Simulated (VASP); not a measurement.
Wanted: the native input for a VASP 6.6.1 run.

```
Task                   : single point
Functional             : LDA
Potentials or basis    : VASP PAW LDA potentials, release 64 (Sn_d, O, Mg)
Cutoff                 : 520 eV
k mesh                 : 1 × 1 × 1, shifted
Occupations            : fermi-dirac, width 0.01 eV
Spin                   : no spin polarisation
Dipole correction      : no
Further INCAR settings : ALGO = Normal; EDIFF = 1e-06; NBANDS = 112
```

The structure of MgSn7O15 (a cell with a defect) lies in POSCAR:

```
MgSn7O15
1.0
    4.8274600300      4.8274600300      0.0000000000
   -4.8274600300      4.8274600300      0.0000000000
    0.0000000000      0.0000000000      6.4759066800
Sn O Mg
7 15 1
Direct
   -0.0147426200      0.5008045600      0.2338978400
    0.5042611100      0.0009318800      0.2505066000
    0.0095372000      0.0008107700      0.0001659500
    0.4895815600      0.5006456300      0.0002853500
   -0.0148906300      0.5012811300      0.7652472800
    0.5048343400      0.0007524300      0.7504522700
    0.0059915200      0.0005668300      0.5003132100
    0.0154691800      0.8021862000      0.2524339100
    0.5015753800      0.3082882400      0.2524711100
    0.0098821000      0.1994737600      0.2527089300
    0.4934432800      0.6932649700      0.2530673700
    0.3089531000      0.0048560300      0.0001970800
    0.7965467300      0.5053267800     -0.0003176700
    0.1831974800      0.4974530500     -0.0004409800
    0.7074542700     -0.0031100200      0.0011690500
    0.0148897300      0.8027657200      0.7478539500
    0.5015756900      0.3078071300      0.7483864100
    0.0088988000      0.1993240300      0.7480462400
    0.4966998300      0.6938858900      0.7488398200
    0.3081147900      0.0053079700      0.5003639700
   -0.1552888500      0.5029848000      0.4993869900
    0.7036853700     -0.0033475500      0.5001281700
    0.5401917800      0.5013224100      0.5007821800
```

These files were run (other wordings do the same):

INCAR

```
ALGO = Normal ; EDIFF = 1E-6
ENCUT = 520 ; GGA_COMPAT = F
ISIF = 2 ; ISMEAR = -1
LASPH = T ; LCHARG = T
LELF = T ; LREAL = F
LVHAR = T ; LWAVE = F
NBANDS = 112 ; NELM = 120
PREC = Accurate ; SIGMA = 0.01
```

KPOINTS

```
Automatic mesh
0
Gamma
  1 1 1
  0.25 0.25 0.25
```

Potentials or basis: VASP PAW LDA potentials, release 64 (Sn_d, O, Mg).

The run is started by

```sh
$ cat potpaw_LDA.64/Sn_d/POTCAR potpaw_LDA.64/O/POTCAR potpaw_LDA.64/Mg/POTCAR > POTCAR
$ mpirun -np 1 vasp_std > vasp.out
```

Results of the run:

```yaml
Pressure: -9.4 GPa
Largest_force: 0.262 eV/Å
Band_gap_on_the_k_mesh: 1.73 eV
```

Caveat: spin-orbit coupling is left out, which moves the levels of the heavy elements.

It took 3.5 min on 1 thread of Intel Xeon 8259CL, with other jobs on the host, peak memory 0.34 GiB.
